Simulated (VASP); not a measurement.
# MgO (F-43m) in VASP: elastic constants with PBEsol

Aim: the elastic constants of MgO with PBEsol.

Program: VASP 6.6.1. These are calculated values, not measurements. Logs are shortened: lines on timing, memory, paths and dates and some standing lists are left out, and cuts for length are marked.

## Step 1: The cell of the first run

It takes space group F-43m (No. 216, cubic). Conventional cell: a = 4.575 Å, b = 4.575 Å, c = 4.575 Å, α = 90.00°, β = 90.00°, γ = 90.00°. Mg (site symmetry -43m) has 4 O at 1.98 Å within 2.6 Å. O (site symmetry -43m) has 4 Mg at 1.98 Å within 2.6 Å.

## Step 2: Elastic constants, PBEsol

INCAR

```
SYSTEM = MgO
PREC = Accurate
ENCUT = 600
EDIFF = 1E-8
ISMEAR = 0
SIGMA = 0.01
LREAL = .False.
LASPH = .True.
NELM = 80
ALGO = Normal
ISIF = 3
LWAVE = .False.
LCHARG = .False.
GGA = PS
NBANDS = 11
IBRION = 6
NFREE = 2
POTIM = 0.015
NSW = 1
```

KPOINTS

```
Automatic mesh
0
Gamma
  8 8 8
  0 0 0
```

POSCAR

```
MgO
1.0
    0.0000000000      2.2877000000      2.2877000000
    2.2877000000      0.0000000000      2.2877000000
    2.2877000000      2.2877000000      0.0000000000
Mg O
1 1
Direct
    0.0000000000      0.0000000000      0.0000000000
    0.2500000000      0.2500000000      0.2500000000
```

Potentials or basis: VASP PAW PBE potentials, release 64 (Mg, O).

Run with:

```
> cat potpaw_PBE.64/Mg/POTCAR potpaw_PBE.64/O/POTCAR > POTCAR
> mpirun -np 1 vasp_std > vasp.out
```

OUTCAR:

```text
SYSTEM = MgO
   PREC = Accurate
   ENCUT = 600
   EDIFF = 1E-8
   ISMEAR = 0
   LREAL = .False.
   LASPH = .True.
   NELM = 80
   ISIF = 3
   GGA = PS
   IBRION = 6
   NFREE = 2
   POTIM = 0.015
   NSW = 1

 ion  position               nearest neighbor table
   1  0.000  0.000  0.000-   2 1.98   2 1.98   2 1.98   2 1.98
   2  0.250  0.250  0.250-   1 1.98   1 1.98   1 1.98   1 1.98

  LATTYP: Found a face centered cubic cell.
 ALAT       =     4.5754000000

  Lattice vectors:

 A1 = (   0.0000000000,   2.2877000000,   2.2877000000)
 A2 = (   2.2877000000,   0.0000000000,   2.2877000000)
 A3 = (   2.2877000000,   2.2877000000,   0.0000000000)

Analysis of symmetry for initial positions (statically):
=====================================================================
 Subroutine PRICEL returns:
 Original cell was already a primitive cell.

 Routine SETGRP: Setting up the symmetry group for a
 face centered cubic supercell.

 Subroutine GETGRP returns: Found 24 space group operations
 (whereof 24 operations were pure point group operations)
 out of a pool of 48 trial point group operations.

The static configuration has the point symmetry T_d .

Analysis of symmetry for dynamics (positions and initial velocities):
=====================================================================
 Subroutine PRICEL returns:
 Original cell was already a primitive cell.

 Routine SETGRP: Setting up the symmetry group for a
 face centered cubic supercell.

 Subroutine GETGRP returns: Found 24 space group operations
 (whereof 24 operations were pure point group operations)
 out of a pool of 48 trial point group operations.

The dynamic configuration has the point symmetry T_d .

 Subroutine INISYM returns: Found 24 space group operations
 (whereof 24 operations are pure point group operations),
 and found     1 'primitive' translations

----------------------------------------------------------------------------------------

                                     Primitive cell

  volume of cell :      23.9457

  direct lattice vectors                    reciprocal lattice vectors
     0.000000000  2.287700000  2.287700000    -0.218560126  0.218560126  0.218560126
     2.287700000  0.000000000  2.287700000     0.218560126 -0.218560126  0.218560126
     2.287700000  2.287700000  0.000000000     0.218560126  0.218560126 -0.218560126

  length of vectors
     3.235296367  3.235296367  3.235296367     0.378557243  0.378557243  0.378557243

  position of ions in fractional coordinates (direct lattice)
     0.000000000  0.000000000  0.000000000
     0.250000000  0.250000000  0.250000000

  ion indices of the primitive-cell ions
   primitive index   ion index
                 1           1
                 2           2

----------------------------------------------------------------------------------------

 KPOINTS: Automatic mesh

Automatic generation of k-mesh.
 Grid dimensions read from file:
 generate k-points for:    8    8    8

 Generating k-lattice:

  Cartesian coordinates                     Fractional coordinates (reciprocal lattice)
[... 111 lines left out ...]

------------------------ aborting loop because EDIFF is reached ----------------------------------------

  FORCE on cell =-STRESS in cart. coord.  units (eV):
  Direction    XX          YY          ZZ          XY          YZ          ZX
  --------------------------------------------------------------------------------------
  -------------------------------------------------------------------------------------
  Total       -0.0676179     -0.0676179     -0.0676179      0.0000000      0.0000000     -0.0000000
  in kB       -4.5242340     -4.5242340     -4.5242340      0.0000000      0.0000000     -0.0000000
  external PRESSURE =      -4.5242340 kB  Pullay stress =       0.0000000 kB
[... 89 lines left out ...]
  FREE ENERGIE OF THE ION-ELECTRON SYSTEM (eV)
  ---------------------------------------------------
  free  energy   TOTEN  =       -12.2061664396 eV

  energy  without entropy=      -12.2061664396  energy(sigma->0) =      -12.20616644

[... ionic steps 4 to 14 ...]

--------------------------------------- Ionic step       15  -------------------------------------------

 number of electron       8.0000002 magnetization

------------------------ aborting loop because EDIFF is reached ----------------------------------------
[... 67 lines left out ...]
--------------------------------------- Ionic step       17  -------------------------------------------

 number of electron       8.0000001 magnetization

 Free energy of the ion-electron system (eV)
  ---------------------------------------------------
  ext. energy  EPLUGINS =         0.00000000
  ---------------------------------------------------
  free energy    TOTEN  =       -12.20661270 eV

  energy without entropy =      -12.20661270  energy(sigma->0) =      -12.20661270

 E-fermi :   0.7059     XC(G=0):  -9.9224

 val. band max:        0.6378568013   @ k =   0.0000   0.0000   0.0000
 cond. band min:       4.1081920970   @ k =   0.0000   0.0000   0.0000
 fundamental gap:      3.4703352957
 Fermi energy:         0.7058704427

 k-point     1 :       0.0000    0.0000    0.0000
  band No.  band energies     occupation
      1     -15.1796      2.00000
      2       0.6020      2.00000
      3       0.6200      2.00000
      4       0.6379      2.00000
      5       4.1082      0.00000
      6      17.2413      0.00000
      7      17.2440      0.00000
      8      17.2443      0.00000
      9      20.7278      0.00000
     10      20.7677      0.00000
     11      20.8275      0.00000
[... 309 lines left out ...]
 k-point    24 :      -0.3750    0.2500    0.1250
  band No.  band energies     occupation
      1     -14.4030      2.00000
      2      -1.9684      2.00000
      3      -0.3897      2.00000
      4       0.2045      2.00000
      5       8.9944      0.00000
      6      10.7233      0.00000
      7      13.9046      0.00000
      8      15.5649      0.00000
      9      20.2984      0.00000
     10      21.3118      0.00000
     11      24.3690      0.00000

 [... further k-points ...]

------------------------ aborting loop because EDIFF is reached ----------------------------------------

  FORCE on cell =-STRESS in cart. coord.  units (eV):
  Direction    XX          YY          ZZ          XY          YZ          ZX
  --------------------------------------------------------------------------------------
  -------------------------------------------------------------------------------------
  Total       -0.0677087     -0.0637714     -0.0637714      0.0000000      0.1124456      0.0000000
  in kB       -4.5303079     -4.2668672     -4.2668672      0.0000000      7.5236042      0.0000000
  external PRESSURE =      -4.3546808 kB  Pullay stress =       0.0000000 kB
[... 17 lines left out ...]
  FREE ENERGIE OF THE ION-ELECTRON SYSTEM (eV)
  ---------------------------------------------------
  free  energy   TOTEN  =       -12.2066126988 eV

  energy  without entropy=      -12.2066126988  energy(sigma->0) =      -12.20661270

 INTERNAL STRAIN TENSORS FROM STRAINED CELLS
 ============================================

 INTERNAL STRAIN TENSOR FOR ION    1 for displacements in x,y,z  (eV/Angst):
          X           Y           Z          XY          YZ          ZX
  --------------------------------------------------------------------------------
  x     0.00000    -0.00000    -0.00000     0.00000     7.49574    -0.00000
  y    -0.00000    -0.00000    -0.00000     0.00000     0.00000     7.49658
  z    -0.00000    -0.00000    -0.00000     7.49700     0.00000     0.00000

 INTERNAL STRAIN TENSORS FROM DISPLACED ATOMS
 ============================================

 INTERNAL STRAIN TENSOR FOR ION    1 for displacements in x,y,z  (eV/Angst):
          X           Y           Z          XY          YZ          ZX
  --------------------------------------------------------------------------------
  x    -0.00000     0.00000     0.00000     0.00000     7.49667     0.00000
  y     0.00000    -0.00000     0.00000     0.00000     0.00000     7.49667
  z     0.00000     0.00000    -0.00000     7.49667     0.00000     0.00000

 INTERNAL STRAIN TENSOR FOR ION    2 for displacements in x,y,z  (eV/Angst):
          X           Y           Z          XY          YZ          ZX
  --------------------------------------------------------------------------------
  x     0.00000    -0.00000    -0.00000     0.00000    -7.49436     0.00000
  y    -0.00000    -0.00000    -0.00000     0.00000     0.00000    -7.49436
  z    -0.00000    -0.00000     0.00000    -7.49436     0.00000     0.00000

 Eigenvectors and eigenvalues of the dynamical matrix
 ----------------------------------------------------

   1 f  =   14.932823 THz    93.825691 2PiTHz  498.105344 cm-1    61.757164 meV
             X         Y         Z           dx          dy          dz
      0.000000  0.000000  0.000000    -0.629996    0.000000   -0.000000
      1.143850  1.143850  1.143850     0.776598   -0.000000    0.000000
[... 21 lines left out ...]
   6 f/i=    0.001186 THz     0.007453 2PiTHz    0.039565 cm-1     0.004905 meV
             X         Y         Z           dx          dy          dz
      0.000000  0.000000  0.000000     0.048747   -0.136229   -0.763001
      1.143850  1.143850  1.143850     0.039544   -0.110512   -0.618966

--------------------------------------------------------------------------------------------------------

 ELASTIC MODULI CONTR FROM IONIC RELAXATION (kBar)
 Direction    XX          YY          ZZ          XY          YZ          ZX
 --------------------------------------------------------------------------------
 XX          -0.0000      0.0000      0.0000     -0.0000      0.0000     -0.0000
 YY           0.0000     -0.0000     -0.0000     -0.0000     -0.0000     -0.0000
 ZZ           0.0000     -0.0000     -0.0000      0.0000     -0.0000     -0.0000
 XY          -0.0000     -0.0000      0.0000   -427.0336      0.0000      0.0000
 YZ           0.0000     -0.0000     -0.0000      0.0000   -427.0336      0.0000
 ZX          -0.0000     -0.0000     -0.0000      0.0000      0.0000   -427.0336
 --------------------------------------------------------------------------------

 TOTAL ELASTIC MODULI (kBar)
 Direction    XX          YY          ZZ          XY          YZ          ZX
 --------------------------------------------------------------------------------
 XX        1463.0835   1072.9089   1072.9089     -0.0000      0.0000      0.0000
 YY        1072.9089   1463.0835   1072.9089     -0.0000     -0.0000     -0.0000
 ZZ        1072.9089   1072.9089   1463.0835      0.0000     -0.0000     -0.0000
 XY          -0.0000     -0.0000      0.0000    806.6865      0.0000      0.0000
 YZ           0.0000     -0.0000     -0.0000      0.0000    806.6865      0.0000
 ZX           0.0000     -0.0000     -0.0000      0.0000      0.0000    806.6865
 --------------------------------------------------------------------------------
```

Run time: 5.4 min. Hardware: 1 thread of AMD EPYC 7R13 (Zen 3), shared host; peak memory 0.2 GiB.

What came out:

```yaml
Elastic_constants_C11_C12_C44: 146, 107, 81 GPa
Voigt_bulk_modulus: 120 GPa
Highest_phonon_frequency_at_Γ_LO-TO_splitting_left_out: 498 cm⁻¹
```

Phonon frequencies in cm⁻¹ (negative: imaginary):
| q point | frequencies |
| --- | --- |
| (0.000, 0.000, 0.000) | 0 0 0 498 498 498 |

Elastic tensor in Voigt notation (GPa, in the Cartesian axes of the cell as first typed):
```
146 107 107   0   0   0
107 146 107   0   0   0
107 107 146   0   0   0
  0   0   0  81   0   0
  0   0   0   0  81   0
  0   0   0   0   0  81
```

Clamped-ion elastic tensor (GPa):
```
146 107 107   0   0   0
107 146 107   0   0   0
107 107 146   0   0   0
  0   0   0 123   0   0
  0   0   0   0 123   0
  0   0   0   0   0 123
```

Caveat: the PAW data sets were made with another functional, which shifts forces and pressure a little.
